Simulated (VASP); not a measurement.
A run of VASP 6.6.1 is set up as follows.

INCAR

```
SYSTEM = K
PREC = Accurate
ENCUT = 520
EDIFF = 1E-7
ISMEAR = 0
SIGMA = 0.1
LREAL = .False.
LASPH = .True.
NELM = 60
ALGO = Normal
ISIF = 2
LWAVE = .False.
LCHARG = .False.
GGA = CA
NBANDS = 10
```

The input KPOINTS:

```
regular mesh
0
Gamma
  12 12 12
  0 0 0
```

Contents of POSCAR:

```
K
1.0
   -2.4465920252      2.4465920252      2.4465920252
    2.4465920252     -2.4465920252      2.4465920252
    2.4465920252      2.4465920252     -2.4465920252
K
1
Direct
    0.0000000000      0.0000000000      0.0000000000
```

Potentials or basis: VASP PAW LDA potentials, release 64 (K_sv).

Launch:

```console
$ cat potpaw_LDA.64/K_sv/POTCAR > POTCAR
$ mpirun -np 1 vasp_std > vasp.out
```

Question: Estimate the pressure.

Answer: 0.5 GPa.

Question: What does it give for the band gap on the k mesh?

Answer: Zero (an odd number of electrons rules out a gap without spin polarisation).

Timing: the LDA single point behind this took 8.2 s on one MPI rank of Intel Xeon 8481C. The host was shared with other jobs, which can slow a run.
